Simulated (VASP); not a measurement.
Here is a VASP 6.6.1 calculation.

File INCAR:

```
SYSTEM = Sb2TeBr6
  PREC = Accurate
  ENCUT = 500
  EDIFF = 1E-6
  ISMEAR = -1
  SIGMA = 0.1
  LREAL = .FALSE.
  LASPH = .TRUE.
  NELM = 120
  ALGO = Normal
  ISIF = 2
  LWAVE = .FALSE.
  LCHARG = .FALSE.
  GGA = PE
  NBANDS = 39
  GGA_COMPAT = .FALSE.
```

Contents of KPOINTS:

```
regular mesh
0
G
  6 6 6
  0 0 0
```

POSCAR

```
Sb2TeBr6
1.0
    0.0000000000      5.3081970000      5.3081970000
    5.3081970000      0.0000000000      5.3081970000
    5.3081970000      5.3081970000      0.0000000000
Te Sb Br
1 2 6
Direct
    0.0000000000      0.0000000000      0.0000000000
    0.2500000000      0.2500000000      0.2500000000
    0.7500000000      0.7500000000      0.7500000000
    0.7550000000      0.2450000000      0.2450000000
    0.2450000000      0.7550000000      0.2450000000
    0.2450000000      0.7550000000      0.7550000000
    0.7550000000      0.2450000000      0.7550000000
    0.2450000000      0.2450000000      0.7550000000
    0.7550000000      0.7550000000      0.2450000000
```

Potentials or basis: VASP PAW PBE potentials, release 64 (Te, Sb, Br).

The run is started by

```console
$ cat potpaw_PBE.64/Te/POTCAR potpaw_PBE.64/Sb/POTCAR potpaw_PBE.64/Br/POTCAR > POTCAR
$ mpirun -np 1 vasp_std > vasp.out
```

Q: Estimate the band gap on the k mesh.

A: Zero (bands 29 and 30 overlap by 0.72 eV).

Q: What does it give for the pressure?

A: 1.9 GPa.

Q: What does it give for the largest force?

A: 1.317 eV/Å.

Forces in eV/Å, atoms in the order of the input:
```
Te   0.000  0.000  0.000
Sb   0.000  0.000  0.000
Sb   0.000  0.000  0.000
Br   1.317  0.000  0.000
Br   0.000  1.317  0.000
Br  -1.317  0.000  0.000
Br   0.000 -1.317  0.000
Br   0.000  0.000  1.317
Br   0.000  0.000 -1.317
```

Caveat: spin-orbit coupling is left out, which moves the levels of the heavy elements; forces of over 1 eV/Å act on the atoms, so gaps and moduli don't describe the material at rest.

The PBE single point behind this (9 atoms in its input) needed 3.6 min on one MPI rank of Intel Xeon 8481C. The host was shared, so the time is rough.
